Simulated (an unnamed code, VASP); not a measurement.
In in VASP and in the unnamed code

Contents of INCAR:

```
SYSTEM = In
PREC = Accurate ; ENCUT = 600
EDIFF = 1E-6 ; ISMEAR = -1
SIGMA = 0.08 ; LREAL = .FALSE.
LASPH = .TRUE. ; NELM = 80
ALGO = Normal ; ISIF = 3
LWAVE = .FALSE. ; LCHARG = .FALSE.
GGA = PE ; IBRION = 2
NSW = 60 ; EDIFFG = -0.005
```

File KPOINTS:

```
Automatic mesh
0
G
  13 13 7
  0 0 0
```

POSCAR

```
In
1.0
    3.3976968081      0.0000000000      0.0000000000
   -1.6988484040      2.9424917501      0.0000000000
    0.0000000000      0.0000000000      5.5042688291
In
2
Direct
    0.3333333333      0.6666666667      0.2500000000
    0.6666666667      0.3333333333      0.7500000000
```

Input for the unnamed code:

```yaml
crystal:
  lattice:
    - [3.3976968081, 0.0, 0.0]
    - [-1.698848404, 2.9424917501, 0.0]
    - [0.0, 0.0, 5.5042688291]
  atoms:
    - { symbol: In, position: [0.3333333333, 0.6666666667, 0.25] }
    - { symbol: In, position: [0.6666666667, 0.3333333333, 0.75] }
kpoints:
  mp_grid: { grid: [13, 13, 7] }
scf:
  occupations: { method: fermi_dirac, width: 0.08 }
hamiltonian:
  xc: pbe
  pseudopotentials: { kind: paw }
output:
  forces: true
  stress: true
relax:
  f_tol: 0.005
  max_steps: 40
  cell: {}
```

Alike in both runs: task relaxation of cell and atoms; functional PBE; k mesh 13 × 13 × 7; occupations fermi-dirac, width 0.08 eV; no spin polarisation.

```csv
,VASP,unnamed code
version,VASP 6.6.1,unnamed code
potentials or method,"VASP PAW PBE potentials, release 64 (In_d)","PAW with the unnamed code's default frozen-core files, scalar-relativistic"
plane-wave cutoff (eV),600,420
valence electrons in the cell,26,26
```

The unnamed code gave:

- relaxed volume (Å³/atom): 27.78
- relaxed length of the cell vector where the two differ most in proportion (Å): 5.410

Which values does VASP return?

Relaxed volume (Å³/atom): 27.78; relaxed length of the cell vector where the two differ most in proportion (Å): 5.415.

Cost of the runs:

- unnamed code: 8.9 s of wall time on 1 thread of an Intel Xeon 6975P-C (Granite Rapids), started by `dft run input.yaml --threads 1 --pin off --max-ram 2048MiB --backend cpu --events-out ev --progress --plain --runs-dir out`.

Each run was timed once on a shared host, so it is rough. The unnamed code's time covers its whole relaxation, of 6 steps. The unnamed code was a development build.
